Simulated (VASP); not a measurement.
# Ge (Fd-3m) in VASP: single point with RPBE

Aim: the single point of Ge with RPBE.

Everything below comes from runs of VASP 6.6.1. Logs are shortened: lines on timing, memory, paths and dates and some standing lists are left out, and cuts for length are marked.

**What was measured.**

“Electronic and optical properties of SixGe1-x-ySny alloys lattice-matched to Ge”, 2021, arxiv:2109.02782 reports, for a bulk crystal of Ge at 293 K: band gap 0.666 eV (indirect).

How close the calculation comes is told below.

**1. The cell of the first run**

The structure is cubic, space group Fd-3m (No. 227). Conventional cell: a = 5.816 Å, b = 5.816 Å, c = 5.816 Å, α = 90.00°, β = 90.00°, γ = 90.00°. Within 3.3 Å of Ge (site symmetry -43m) lie 4 Ge at 2.52 Å.

**2. Single point, RPBE**

File INCAR:

```
PREC = Accurate
ENCUT = 500
EDIFF = 1E-6
ISMEAR = 0
SIGMA = 0.1
LREAL = F
LASPH = T
NELM = 120
ALGO = Normal
ISIF = 2
LWAVE = F
LCHARG = F
GGA = RP
NBANDS = 21
GGA_COMPAT = F
```

File KPOINTS:

```
Automatic mesh
0
Gamma
  10 10 10
```

File POSCAR:

```
Ge
1.0
    0.0000000000      2.9081508007      2.9081508007
    2.9081508007      0.0000000000      2.9081508007
    2.9081508007      2.9081508007      0.0000000000
Ge
2
Direct
    0.5000000000      0.5000000000      0.5000000000
    0.7500000000      0.7500000000      0.7500000000
```

Potentials or basis: VASP PAW PBE potentials, release 64 (Ge_d).

Started as:

```
> cat potpaw_PBE.64/Ge_d/POTCAR > POTCAR
> mpirun -np 1 vasp_std > vasp.out
```

OUTCAR:

```text
PREC = Accurate
   ENCUT = 500
   EDIFF = 1E-6
   ISMEAR = 0
   LREAL = F
   LASPH = T
   NELM = 120
   ISIF = 2
   GGA = RP

 ion  position               nearest neighbor table
   1  0.500  0.500  0.500-   2 2.52   2 2.52   2 2.52   2 2.52
   2  0.750  0.750  0.750-   1 2.52   1 2.52   1 2.52   1 2.52

  LATTYP: Found a face centered cubic cell.
 ALAT       =     5.8163016014

  Lattice vectors:

 A1 = (   0.0000000000,   2.9081508007,   2.9081508007)
 A2 = (   2.9081508007,   0.0000000000,   2.9081508007)
 A3 = (   2.9081508007,   2.9081508007,   0.0000000000)

Analysis of symmetry for initial positions (statically):
=====================================================================
 Subroutine PRICEL returns:
 Original cell was already a primitive cell.

 Routine SETGRP: Setting up the symmetry group for a
 face centered cubic supercell.

 Subroutine GETGRP returns: Found 48 space group operations
 (whereof 24 operations were pure point group operations)
 out of a pool of 48 trial point group operations.

The static configuration has the point symmetry T_d .
 The point group associated with its full space group is O_h .

Analysis of symmetry for dynamics (positions and initial velocities):
=====================================================================
 Subroutine PRICEL returns:
 Original cell was already a primitive cell.

 Routine SETGRP: Setting up the symmetry group for a
 face centered cubic supercell.

 Subroutine GETGRP returns: Found 48 space group operations
 (whereof 24 operations were pure point group operations)
 out of a pool of 48 trial point group operations.

The dynamic configuration has the point symmetry T_d .
 The point group associated with its full space group is O_h .

 Subroutine INISYM returns: Found 48 space group operations
 (whereof 24 operations are pure point group operations),
 and found     1 'primitive' translations

----------------------------------------------------------------------------------------

                                     Primitive cell

  volume of cell :      49.1904

  direct lattice vectors                    reciprocal lattice vectors
     0.000000000  2.908150801  2.908150801    -0.171930561  0.171930561  0.171930561
     2.908150801  0.000000000  2.908150801     0.171930561 -0.171930561  0.171930561
     2.908150801  2.908150801  0.000000000     0.171930561  0.171930561 -0.171930561

  length of vectors
[... 78 lines left out ...]
   LSORBIT =      F    spin-orbit coupling
   LASPH  =      T    aspherical Exc in radial PAW
   ENCUT  =  500.0 eV  36.75 Ry    6.06 a.u.   7.50  7.50  7.50*2*pi/ulx,y,z
   NELM   =    120;   NELMIN=  2; NELMDL= -5     # of ELM steps
   EDIFF  = 0.1E-05   stopping-criterion for ELM
   LREAL  =      F    real-space projection
   EDIFFG = 0.1E-04   stopping-criterion for IOM
   NSW    =      0    number of steps for IOM
   IBRION =     -1    ionic relax: 0-MD 1-quasi-New 2-CG
   NFREE  =      0    steps in history (QN), initial steepest desc. (CG)
   ISIF   =      2    stress and relaxation
   ISYM   =      2    0-nonsym 1-usesym 2-fastsym
   POTIM  = 0.5000    time-step for ionic-motion
   TEBEG  =    0.0;   TEEND  =   0.0 temperature during run
   PSTRESS=    0.0 pullay stress
   NELECT =      28.0000    total number of electrons
   NUPDOWN=      -1.0000    fix difference up-down
   EMIN   =  10.00;   EMAX   =-10.00  energy-range for DOS
   EFERMI =   0.00;   METHOD = LEGACY
   ISMEAR =     0;   SIGMA  =   0.10  broadening in eV -4-tet -1-fermi 0-gaus
   EFERMI_NEDOS =   21; number of points for ismear=-14 and -15
   IALGO  =     38    algorithm
   IMIX   =      4    mixing-type and parameters
     AMIX     =   0.40;   BMIX     =  1.00
     AMIX_MAG =   1.60;   BMIX_MAG =  1.00
  volume/ion in A,a.u.               =      24.60       165.98
  Fermi-wavevector in a.u.,A,eV,Ry     =   1.356752  2.563890 25.045291  1.840777
  Thomas-Fermi vector in A             =   2.483729
   LORBIT       =      0    0 simple, 1 ext, 2 COOP (PROOUT), +10 PAW based schemes
   GGA     = RP    functional components
   LHFCALC =     F    Hartree Fock is set to
   AEXX    =    0.0000 exact exchange contribution
   IVDW    =     0    specifies the selected vdW correction
   LEPSILON=     F    determine dielectric tensor
   LRPA    =     F    only Hartree local field effects (RPA)
 non-spin polarized calculation
 Gauss-broadening in eV      SIGMA  =   0.10
  energy-cutoff  :      500.00
  volume of cell :       49.19
 maximum number of plane-waves:      1267
 NGX is ok and might be reduce to    30

 number of electron      27.9999970 magnetization

 Free energy of the ion-electron system (eV)
  ---------------------------------------------------
  ext. energy  EPLUGINS =         0.00000000
  ---------------------------------------------------
  free energy    TOTEN  =        -8.36426928 eV

  energy without entropy =       -8.36382754  energy(sigma->0) =       -8.36404841

 E-fermi :   4.3034     XC(G=0):  -9.3518

 val. band max:        4.1242747093   @ k =   0.1000   0.0000   0.0000
 cond. band min:       4.3289264105   @ k =   0.0000   0.0000   0.0000
 fundamental gap:      0.2046517012
 Fermi energy:         4.3034291197

 k-point     1 :       0.0000    0.0000    0.0000
  band No.  band energies     occupation
      1     -20.4127      2.00000
      2     -20.4127      2.00000
      3     -20.4127      2.00000
      4     -20.3830      2.00000
      5     -20.3830      2.00000
      6     -20.2138      2.00000
[... 565 lines left out ...]
     20      15.5845      0.00000
     21      15.7012      0.00000

 [... further k-points ...]

------------------------ aborting loop because EDIFF is reached ----------------------------------------

  FORCE on cell =-STRESS in cart. coord.  units (eV):
  Direction    XX          YY          ZZ          XY          YZ          ZX
  --------------------------------------------------------------------------------------
  -------------------------------------------------------------------------------------
  Total       -0.0548254     -0.0548254     -0.0548254      0.0000000      0.0000000      0.0000000
  in kB       -1.7857138     -1.7857138     -1.7857138      0.0000000      0.0000000      0.0000000
  external PRESSURE =      -1.7857138 kB  Pullay stress =       0.0000000 kB

 VOLUME and BASIS-vectors are now :
 -----------------------------------------------------------------------------
  energy-cutoff  :      500.00
  volume of cell :       49.19
      direct lattice vectors                 reciprocal lattice vectors
     0.000000000  2.908150801  2.908150801    -0.171930561  0.171930561  0.171930561
     2.908150801  0.000000000  2.908150801     0.171930561 -0.171930561  0.171930561
     2.908150801  2.908150801  0.000000000     0.171930561  0.171930561 -0.171930561

 POSITION                                       TOTAL-FORCE (eV/Angst)
 -----------------------------------------------------------------------------------
      2.90815      2.90815      2.90815        -0.000000     -0.000000     -0.000000
      4.36223      4.36223      4.36223         0.000000      0.000000      0.000000
 -----------------------------------------------------------------------------------
    total drift:                                0.000000     -0.000000     -0.000000

  FREE ENERGIE OF THE ION-ELECTRON SYSTEM (eV)
  ---------------------------------------------------
  free  energy   TOTEN  =        -8.3642692827 eV

  energy  without entropy=       -8.3638275411  energy(sigma->0) =       -8.36404841
```

OSZICAR:

```text
N       E                     dE             d eps       ncg     rms          rms(c)
DAV:   1     0.192813920855E+03    0.19281E+03   -0.14378E+04  2219   0.346E+03
DAV:   2     0.194973211069E+02   -0.17332E+03   -0.16821E+03  1979   0.607E+02
DAV:   3    -0.745799878482E+01   -0.26955E+02   -0.26793E+02  2284   0.142E+02
DAV:   4    -0.837976520023E+01   -0.92177E+00   -0.92135E+00  2189   0.309E+01
DAV:   5    -0.839504884431E+01   -0.15284E-01   -0.15283E-01  2264   0.442E+00    0.304E+00
DAV:   6    -0.836928956341E+01    0.25759E-01   -0.18117E-02  2580   0.156E+00    0.181E+00
DAV:   7    -0.836091992550E+01    0.83696E-02   -0.37761E-02  2166   0.201E+00    0.164E-01
DAV:   8    -0.836362616841E+01   -0.27062E-02   -0.61419E-03  2232   0.932E-01    0.497E-02
DAV:   9    -0.836414516022E+01   -0.51899E-03   -0.62487E-04  2159   0.212E-01    0.177E-02
DAV:  10    -0.836425980518E+01   -0.11464E-03   -0.21297E-04  2144   0.111E-01    0.857E-03
DAV:  11    -0.836426956967E+01   -0.97645E-05   -0.34755E-05  2184   0.670E-02    0.233E-03
DAV:  12    -0.836426928266E+01    0.28701E-06   -0.15081E-06  1774   0.186E-02
   1 F= -.83642693E+01 E0= -.83640484E+01  d E =-.441742E-03
```

stdout:

```text
POSCAR found type information on POSCAR Ge
 POSCAR found :  1 types and       2 ions
 scaLAPACK will be used
 -----------------------------------------------------------------------------
|                                                                             |
|                                                                             |
|     You enforced a specific xc type in the INCAR file but a different       |
|     I HOPE YOU KNOW WHAT YOU ARE DOING!                                     |
|                                                                             |
 -----------------------------------------------------------------------------

 LDA part: xc-table for (Slater+PW92), standard interpolation
 POSCAR, INCAR and KPOINTS ok, starting setup
 FFT: planning ... GRIDC
 FFT: planning ... GRID_SOFT
 FFT: planning ... GRID
 WAVECAR not read
 entering main loop
```

Run time: 45 s. Hardware: 1 thread of Intel Xeon 8481C, shared host; peak memory 0.18 GiB.

What came out:

| Property | Result |
| --- | --- |
| Free energy | -8.3643 eV |
| Pressure | -0.2 GPa |
| Band gap on the k mesh | zero (filled and empty bands touch) |

Caveat: semilocal functionals underestimate gaps, and a narrow one can read as zero; the PAW data sets were made with another functional, which shifts forces and pressure a little.

**3. How close it comes**

Step 2. Against the measured gap of Ge, 0.666 eV (indirect; 293 K; “Electronic and optical properties of SixGe1-x-ySny alloys lattice-matched to Ge”, 2021, arxiv:2109.02782), the calculated 0.00 eV is off by -0.67 eV. 3 values of this kind are on record (0.666 to 0.807 eV); this one was drawn at random among those near their median. Spin-orbit coupling on Ge is left out. The value is that of RPBE on a finite k mesh, which can miss the band edges, without temperature or zero-point motion. Semilocal functionals fall short of measured gaps as a rule.

The gap in the log of VASP goes by the Fermi energy; the results here count the filled bands.